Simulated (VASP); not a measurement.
# MgH2 (P-3m1) in VASP: notebook

The runs below take MgH2 through single point, relaxation of cell and atoms, with PBE.

Program: VASP 6.6.1. These are calculated values, not measurements. Logs are shortened: lines on timing, memory, paths and dates and some standing lists are left out, and cuts for length are marked.

### 1 The cell of the first run

Symmetry: P-3m1, No. 164, trigonal system. The conventional cell has a = 3.019 Å, b = 3.019 Å, c = 5.240 Å, α = 90.00°, β = 90.00°, γ = 120.00°. Mg (site symmetry -3m) has 6 H at 1.98 Å within 2.6 Å. H (site symmetry 3m) has 3 Mg at 1.98 Å and 3 H at 2.55 Å within 2.6 Å.

### 2 Single point, PBE

Contents of INCAR:

```
PREC     = Accurate       # precision mode
ENCUT    = 520            # plane-wave cutoff, eV
EDIFF    = 1E-7           # SCF threshold, eV
ISMEAR   = 0              # smearing method
SIGMA    = 0.1            # smearing width, eV
LREAL    = False          # projectors in reciprocal space
LASPH    = True           # aspherical terms in the spheres
NELM     = 60             # most SCF steps
ALGO     = Normal         # electronic algorithm
ISIF     = 2              # what is computed and relaxed
LWAVE    = False          # write WAVECAR
LCHARG   = False          # write CHGCAR
GGA      = PE             # functional
NBANDS   = 13             # bands
```

Contents of KPOINTS:

```
Automatic mesh
0
Gamma
  4 4 4
```

Contents of POSCAR:

```
MgH2
1.0
    1.5094191146     -2.6143905965      0.0000000000
   -4.5282573440     -2.6143905965      0.0000000000
    0.0000000000      0.0000000000     -5.2396104778
Mg H
2 4
Direct
    0.0000000000      1.0000000000      0.0000000000
    0.5000000000      0.5000000000      0.0000000000
    0.5000000000      0.8333333333      0.8221742150
    1.0000000000      0.3333333333      0.8221742150
    1.0000000000      0.6666666667      0.1778257850
    0.5000000000      0.1666666667      0.1778257850
```

Potentials or basis: VASP PAW PBE potentials, release 64 (Mg, H).

Run with:

```bash
$ cat potpaw_PBE.64/Mg/POTCAR potpaw_PBE.64/H/POTCAR > POTCAR
$ mpirun -np 1 vasp_std > vasp.out
```

OUTCAR:

```text
PREC = Accurate
   ENCUT = 520
   EDIFF = 1E-7
   ISMEAR = 0
   LREAL = False
   LASPH = True
   NELM = 60
   ISIF = 2
   GGA = PE

 ion  position               nearest neighbor table
   1  0.000  0.000  0.000-   4 1.98   5 1.98   3 1.98   6 1.98   3 1.98   6 1.98   2 3.02   2 3.02
                             2 3.02   2 3.02
   2  0.500  0.500  0.000-   3 1.98   6 1.98   4 1.98   5 1.98   4 1.98   5 1.98   1 3.02   1 3.02
                             1 3.02   1 3.02
   3  0.500  0.833  0.822-   2 1.98   1 1.98   1 1.98
   4  0.000  0.333  0.822-   1 1.98   2 1.98   2 1.98
   5  0.000  0.667  0.178-   1 1.98   2 1.98   2 1.98
   6  0.500  0.167  0.178-   2 1.98   1 1.98   1 1.98

  LATTYP: Found a simple orthorhombic cell.
 ALAT       =     3.0188382293
 B/A-ratio  =     1.7320508076
 C/A-ratio  =     1.7356380435

  Lattice vectors:

 A1 = (   1.5094191146,  -2.6143905965,   0.0000000000)
 A2 = (  -4.5282573440,  -2.6143905965,   0.0000000000)
 A3 = (   0.0000000000,   0.0000000000,  -5.2396104778)

Analysis of symmetry for initial positions (statically):
=====================================================================
 Subroutine PRICEL returns following result:

  LATTYP: Found a hexagonal cell.
 ALAT       =     3.0188382293
 C/A-ratio  =     1.7356380435

  Lattice vectors:

 A1 = (  -1.5094191146,   2.6143905965,   0.0000000000)
 A2 = (   3.0188382293,   0.0000000000,   0.0000000000)
 A3 = (   0.0000000000,   0.0000000000,  -5.2396104778)

   2 primitive cells build up your supercell.

 Routine SETGRP: Setting up the symmetry group for a
 simple orthorhombic supercell.

 Subroutine GETGRP returns: Found  4 space group operations
 (whereof  4 operations were pure point group operations)
 out of a pool of  8 trial point group operations.

The static configuration has the point symmetry C_2h.

Analysis of symmetry for dynamics (positions and initial velocities):
=====================================================================
 Subroutine PRICEL returns following result:

  LATTYP: Found a hexagonal cell.
 ALAT       =     3.0188382293
 C/A-ratio  =     1.7356380435

  Lattice vectors:

 A1 = (  -1.5094191146,   2.6143905965,   0.0000000000)
 A2 = (   3.0188382293,   0.0000000000,   0.0000000000)
 A3 = (   0.0000000000,   0.0000000000,  -5.2396104778)

[... 123 lines left out ...]
   NUPDOWN=      -1.0000    fix difference up-down
   EMIN   =  10.00;   EMAX   =-10.00  energy-range for DOS
   EFERMI =   0.00;   METHOD = LEGACY
   ISMEAR =     0;   SIGMA  =   0.10  broadening in eV -4-tet -1-fermi 0-gaus
   EFERMI_NEDOS =   21; number of points for ismear=-14 and -15
   IALGO  =     38    algorithm
   IMIX   =      4    mixing-type and parameters
     AMIX     =   0.40;   BMIX     =  1.00
     AMIX_MAG =   1.60;   BMIX_MAG =  1.00
  volume/ion in A,a.u.               =      13.78        93.02
  Fermi-wavevector in a.u.,A,eV,Ry     =   0.751493  1.420116  7.683782  0.564742
  Thomas-Fermi vector in A             =   1.848487
   LORBIT       =      0    0 simple, 1 ext, 2 COOP (PROOUT), +10 PAW based schemes
   GGA     = PE    functional components
   LHFCALC =     F    Hartree Fock is set to
   AEXX    =    0.0000 exact exchange contribution
   IVDW    =     0    specifies the selected vdW correction
   LEPSILON=     F    determine dielectric tensor
   LRPA    =     F    only Hartree local field effects (RPA)
 non-spin polarized calculation
 Gauss-broadening in eV      SIGMA  =   0.10
  energy-cutoff  :      520.00
  volume of cell :       82.71
 maximum number of plane-waves:      2256
 NGX is ok and might be reduce to    24

 number of electron       8.0000002 magnetization

 Free energy of the ion-electron system (eV)
  ---------------------------------------------------
  ext. energy  EPLUGINS =         0.00000000
  ---------------------------------------------------
  free energy    TOTEN  =       -17.31198086 eV

  energy without entropy =      -17.31198086  energy(sigma->0) =      -17.31198086

 E-fermi :  -1.9658     XC(G=0):  -6.9514

 val. band max:       -2.4085465172   @ k =   0.2500   0.5000   0.0000
 cond. band min:       2.2776633756   @ k =   0.5000   0.5000   0.5000
 fundamental gap:      4.6862098928
 Fermi energy:        -1.9657920521

 k-point     1 :       0.0000    0.0000    0.0000
  band No.  band energies     occupation
      1      -7.9922      2.00000
      2      -4.3434      2.00000
      3      -3.3753      2.00000
      4      -2.9619      2.00000
      5       2.5900      0.00000
      6       2.8759      0.00000
      7       4.5315      0.00000
      8       7.8873      0.00000
      9       8.1155      0.00000
     10       9.4767      0.00000
     11      10.0775      0.00000
     12      11.2642      0.00000
     13      11.9810      0.00000
[... 354 lines left out ...]
  band No.  band energies     occupation
      1      -4.5937      2.00000
      2      -4.5937      2.00000
      3      -2.5527      2.00000
      4      -2.5527      2.00000
      5       3.0643      0.00000
      6       3.0643      0.00000
      7       4.1966      0.00000
      8       4.1966      0.00000
      9       6.1212      0.00000
     10       6.1212      0.00000
     11       7.3102      0.00000
     12       7.3102      0.00000
     13      11.3157      0.00000

 [... further k-points ...]

------------------------ aborting loop because EDIFF is reached ----------------------------------------

  FORCE on cell =-STRESS in cart. coord.  units (eV):
  Direction    XX          YY          ZZ          XY          YZ          ZX
  --------------------------------------------------------------------------------------
  -------------------------------------------------------------------------------------
  Total       -0.0893991     -0.1533525     -0.0438527      0.0553853     -0.0002050     -0.0003550
  in kB       -1.7318262     -2.9707237     -0.8495079      1.0729167     -0.0039707     -0.0068776
  external PRESSURE =      -1.8506860 kB  Pullay stress =       0.0000000 kB

 VOLUME and BASIS-vectors are now :
 -----------------------------------------------------------------------------
  energy-cutoff  :      520.00
  volume of cell :       82.71
      direct lattice vectors                 reciprocal lattice vectors
     1.509419115 -2.614390596  0.000000000     0.165626629 -0.286873737  0.000000000
    -4.528257344 -2.614390596  0.000000000    -0.165626629 -0.095624579  0.000000000
     0.000000000  0.000000000 -5.239610478     0.000000000  0.000000000 -0.190853882

 POSITION                                       TOTAL-FORCE (eV/Angst)
 -----------------------------------------------------------------------------------
      0.00000      0.00000      0.00000         0.000000      0.000000      0.000000
     -1.50942     -2.61439      0.00000        -0.000000     -0.000000      0.000000
     -3.01884     -3.48585     -4.30787        -0.000231     -0.000133     -0.004502
     -1.50942     -0.87146     -4.30787        -0.000231     -0.000133     -0.004502
     -3.01884     -1.74293     -0.93174         0.000231      0.000133      0.004502
     -0.00000     -1.74293     -0.93174         0.000231      0.000133      0.004502
 -----------------------------------------------------------------------------------
    total drift:                                0.000000      0.000000      0.000000

  FREE ENERGIE OF THE ION-ELECTRON SYSTEM (eV)
  ---------------------------------------------------
  free  energy   TOTEN  =       -17.3119808581 eV

  energy  without entropy=      -17.3119808580  energy(sigma->0) =      -17.31198086
```

It took 26 s on 1 thread of Intel Xeon (Emerald Rapids), shared host; peak memory 0.19 GiB.

What came out:

```
Free energy            : -17.3120 eV
Pressure               : -0.2 GPa
Largest force          : 0.005 eV/Å
Band gap on the k mesh : 4.69 eV
```

Forces in eV/Å, atoms in the order of the input:
```
Mg   0.000  0.000  0.000
Mg   0.000  0.000  0.000
H    0.000  0.000 -0.005
H    0.000  0.000 -0.005
H    0.000  0.000  0.005
H    0.000  0.000  0.005
```

Stress tensor (GPa, compression positive):
```
-0.17  0.11  0.00
 0.11 -0.30  0.00
 0.00  0.00 -0.08
```

Caveat: the k points lie up to 0.52 Å⁻¹ apart. A k mesh can miss the band edges.

### 3 Relaxation of cell and atoms, PBE (atoms taken out)

Contents of INCAR:

```
SYSTEM = MgH2
  PREC = Accurate
  ENCUT = 600
  EDIFF = 1E-7
  ISMEAR = 0
  SIGMA = 0.1
  LREAL = .FALSE.
  LASPH = .TRUE.
  NELM = 80
  ALGO = Normal
  ISIF = 3
  LWAVE = .FALSE.
  LCHARG = .FALSE.
  GGA = PE
  IBRION = 2
  NSW = 90
  EDIFFG = -0.04
```

Contents of KPOINTS:

```
Automatic mesh
0
G
  6 6 4
  0 0 0
```

Contents of POSCAR:

```
MgH2
1.0
    3.4489208600      0.0000000000      0.0000000000
   -1.7244604300      2.9868530800      0.0000000000
    0.0000000000      0.0000000000      5.3458273400
Mg H
1 2
Direct
    0.0000000000      0.0000000000      0.0000000000
    0.3333333300      0.6666666700      0.2500000000
    0.6666666700      0.3333333300      0.7500000000
```

Potentials or basis: VASP PAW PBE potentials, release 64 (Mg, H).

Run with:

```bash
$ cat potpaw_PBE.64/Mg/POTCAR potpaw_PBE.64/H/POTCAR > POTCAR
$ mpirun -np 1 vasp_std > vasp.out
```

Wall time 1.9 min (1 thread of Intel Xeon 8481C, shared host); peak memory 0.19 GiB.

It converged, with:

```
Free energy                           : -8.6444 eV
Relaxed volume                        : 11.78 Å³/atom
Relaxed cell                          : a = 3.014 Å, b = 3.014 Å, c = 4.492 Å, α = 90.00°, β = 90.00°, γ = 120.00°
Space group after relaxing (to 0.1 Å) : P-3m1 (No. 164)
Energy gained by relaxing             : 396.4 meV/atom
Ionic steps                           : 10
Pressure after relaxing               : 0.1 GPa
Largest force after relaxing          : 0.030 eV/Å
Band gap on the k mesh                : 4.27 eV (least direct gap 5.09 eV)
```

Forces on the atoms (eV/Å):
```
Mg   0.000  0.000  0.000
H    0.000  0.000 -0.030
H    0.000  0.000  0.030
```

Stress tensor (GPa, compression positive):
```
-0.04  0.00  0.00
 0.00 -0.04  0.00
 0.00  0.00  0.51
```

Step by step:
| step | energy change (eV) | largest force (eV/Å) | pressure (GPa) | volume (Å³) |
| --- | --- | --- | --- | --- |
| 1 | 0.0000 | 1.2822 | -10.24 | 55.07 |
| 2 | -0.6720 | 1.0331 | -8.64 | 46.24 |
| 3 | -1.1410 | 0.4591 | -2.10 | 36.80 |
| 4 | -1.1586 | 0.1727 | 2.11 | 33.96 |
| 5 | -1.1628 | 0.2615 | 0.75 | 34.76 |
| 6 | -1.1620 | 0.2242 | 1.31 | 34.42 |
| 7 | -1.1785 | 0.1369 | 1.02 | 34.64 |
| 8 | -1.1880 | 0.0188 | 0.49 | 35.04 |
| 9 | -1.1883 | 0.0018 | 0.56 | 34.99 |
| 10 | -1.1892 | 0.0299 | 0.14 | 35.35 |

Final structure:
```
Mg H
1.0
     3.01423    0.00000    0.00000
    -1.50711    2.61040    0.00000
     0.00000    0.00000    4.49228
Mg H
1 2
Direct
  0.00000 0.00000 0.00000
  0.33333 0.66667 0.20843
  0.66667 0.33333 0.79157
```

Levels at points of the mesh, in eV from the valence-band top:
```tsv
k point	band 1	band 2	band 3	band 4	band 5	band 6
(0.00, 0.00, 0.00)	-6.04	-0.67	5.41	12.89	14.53	14.88
(0.50, 0.00, 0.00)	-2.31	-0.84	4.96	7.46	10.26	10.61
(0.00, 0.00, 0.50)	-5.48	-2.40	9.66	11.41	15.07	15.53
(0.50, 0.00, 0.50)	-1.97	-0.82	4.27	5.08	11.78	12.01
```

Caveat: the cell differs from its parent crystal (atoms taken out); the volume moved by over 15 % at a fixed basis, so the end points are rough.

### 4 Relaxation of cell and atoms, PBE (atoms taken out)

Contents of INCAR:

```
SYSTEM = MgH2
PREC = Accurate
ENCUT = 600
EDIFF = 1E-7
ISMEAR = 0
SIGMA = 0.02
LREAL = .False.
LASPH = .True.
NELM = 100
ALGO = Normal
ISIF = 3
LWAVE = .False.
LCHARG = .False.
GGA = PE
IBRION = 2
NSW = 100
EDIFFG = -0.01
```

Contents of KPOINTS:

```
regular mesh
0
Gamma
  12 12 6
  0 0 0
```

Contents of POSCAR:

```
MgH2
1.0
    3.0269155445      0.0000000000      0.0000000000
   -1.5134577722      2.6213857566      0.0000000000
    0.0000000000      0.0000000000      5.0774630635
Mg H
1 2
Direct
    0.0000000000      0.0000000000      0.0000000000
    0.3333333333      0.6666666667      0.1834998676
    0.6666666667      0.3333333333      0.8165001324
```

Run with:

```bash
$ cat potpaw_PBE.64/Mg/POTCAR potpaw_PBE.64/H/POTCAR > POTCAR
$ mpirun -np 1 vasp_std > vasp.out
```

It took 25 s on 1 thread of Intel Xeon 8481C, shared host; peak memory 0.19 GiB.

The run converged. Its results:

```yaml
Free_energy: -8.6537 eV
Relaxed_volume: 13.33 Å³/atom
Relaxed_cell: a = 3.016 Å, b = 3.016 Å, c = 5.076 Å, α = 90.00°, β = 90.00°, γ = 120.00°
Space_group_after_relaxing_to_0.1_Å: P-3m1 (No. 164)
Energy_gained_by_relaxing: 0.2 meV/atom
Ionic_steps: 3
Pressure_after_relaxing: 0.0 GPa
Largest_force_after_relaxing: 0.005 eV/Å
Band_gap_on_the_k_mesh: 4.52 eV (least direct gap 4.89 eV)
```

Forces in eV/Å, atoms in the order of the input:
```
Mg   0.000  0.000  0.000
H    0.000  0.000  0.005
H    0.000  0.000 -0.005
```

Stress tensor (GPa, compression positive):
```
-0.03  0.00  0.00
 0.00 -0.03  0.00
 0.00  0.00  0.11
```

Step by step:
| step | energy change (eV) | largest force (eV/Å) | pressure (GPa) | volume (Å³) |
| --- | --- | --- | --- | --- |
| 1 | 0.0000 | 0.0137 | -0.37 | 40.29 |
| 2 | -0.0004 | 0.0024 | -0.14 | 40.11 |
| 3 | -0.0005 | 0.0054 | 0.02 | 39.99 |

Final structure:
```xyz
3
Lattice="3.0159 0.0000 0.0000 -1.5080 2.6119 0.0000 0.0000 0.0000 5.0762" Properties=species:S:1:pos:R:3 pbc="T T T"
Mg    0.0000    0.0000    0.0000
H     0.0000    1.7413    0.9304
H     1.5080    0.8706    4.1458
```

Levels at points of the mesh, in eV from the valence-band top:
```csv
k point,band 1,band 2,band 3,band 4,band 5
"(0.00, 0.00, 0.00)",-5.71,-0.98,5.24,12.56,14.43
"(0.50, 0.00, 0.00)",-2.05,-0.65,4.95,6.97,10.24
"(0.00, 0.00, 0.50)",-5.49,-1.83,8.48,9.95,14.48
"(0.50, 0.00, 0.50)",-1.92,-0.65,4.57,5.66,11.42
```

Caveat: the cell differs from its parent crystal (atoms taken out).

### 5 Single point, PBE (atoms taken out)

Contents of INCAR:

```
SYSTEM = MgH2
PREC = Accurate
ENCUT = 520
EDIFF = 1E-7
ISMEAR = 0
SIGMA = 0.1
LREAL = .False.
LASPH = .True.
NELM = 80
ALGO = Normal
ISIF = 2
LWAVE = .False.
LCHARG = .False.
GGA = PE
NBANDS = 9
```

Contents of KPOINTS:

```
Automatic mesh
0
Gamma
  6 6 4
  0 0 0
```

POSCAR is that of step 4.

Run with:

```bash
$ cat potpaw_PBE.64/Mg/POTCAR potpaw_PBE.64/H/POTCAR > POTCAR
$ mpirun -np 1 vasp_std > vasp.out
```

It took 8.4 s on 1 thread of Intel Xeon 6975P-C (Granite Rapids), shared host; peak memory 0.15 GiB.

It converged, with:

* Free energy: -8.6522 eV
* Pressure: -0.4 GPa
* Largest force: 0.014 eV/Å
* Band gap on the k mesh: 4.63 eV (least direct gap 5.20 eV)

Forces on the atoms (eV/Å):
```
Mg   0.000  0.000  0.000
H    0.000  0.000 -0.014
H    0.000  0.000  0.014
```

Stress tensor (GPa, compression positive):
```
-0.60  0.00  0.00
 0.00 -0.60  0.00
 0.00  0.00 -0.10
```

Levels at points of the mesh, in eV from the valence-band top:
```
           k point  band 1  band 2  band 3  band 4  band 5  band 6  band 7
(0.00, 0.00, 0.00)   -5.60   -0.88    5.33   12.57   14.41   15.10   15.10
(0.50, 0.00, 0.00)   -1.96   -0.57    5.00    7.03   10.28   10.53   11.78
(0.00, 0.00, 0.50)   -5.38   -1.73    8.55   10.03   14.49   14.87   15.20
(0.50, 0.00, 0.50)   -1.83   -0.57    4.63    5.72   11.43   12.00   13.29
```

Caveat: the cell differs from its parent crystal (atoms taken out). A k mesh can miss the band edges.

### 6 Overview

| task | cell | k mesh | cutoff (eV) | smearing | gap on the mesh (eV) | pressure (GPa) | relaxed volume (Å³/atom) | largest force (eV/Å) |
| --- | --- | --- | --- | --- | --- | --- | --- | --- |
| single point | a = 3.019, b = 5.229, c = 5.240 Å, 6 atoms, atomic positions A | 4 × 4 × 4 | 520 | gaussian 0.1 eV | 4.69 | -0.2 | - | - |
| relaxation of cell and atoms | relaxed from a = 3.449, b = 3.449, c = 5.346 Å, angles 90.0, 90.0, 120.0°, 3 atoms, atomic positions B | 6 × 6 × 4 | 600 | gaussian 0.1 eV | 4.27 | 0.1 | 11.78 | 0.03 |
| relaxation of cell and atoms | relaxed from a = 3.027, b = 3.027, c = 5.077 Å, angles 90.0, 90.0, 120.0°, 3 atoms, atomic positions C | 12 × 12 × 6 | 600 | gaussian 0.02 eV | 4.52 | 0.0 | 13.33 | 0.01 |
| single point | a = 3.027, b = 3.027, c = 5.077 Å, angles 90.0, 90.0, 120.0°, 3 atoms, atomic positions C | 6 × 6 × 4 | 520 | gaussian 0.1 eV | 4.63 | -0.4 | - | 0.01 |

Alike in all rows: level PBE; potentials or basis VASP PAW PBE potentials, release 64 (Mg, H); no spin polarisation.

Caveats: some runs use coarse meshes; the volume moved by over 15 % at a fixed basis, so the end points are rough (at least some runs).

Absolute energies hang on the potentials; compare differences alone.
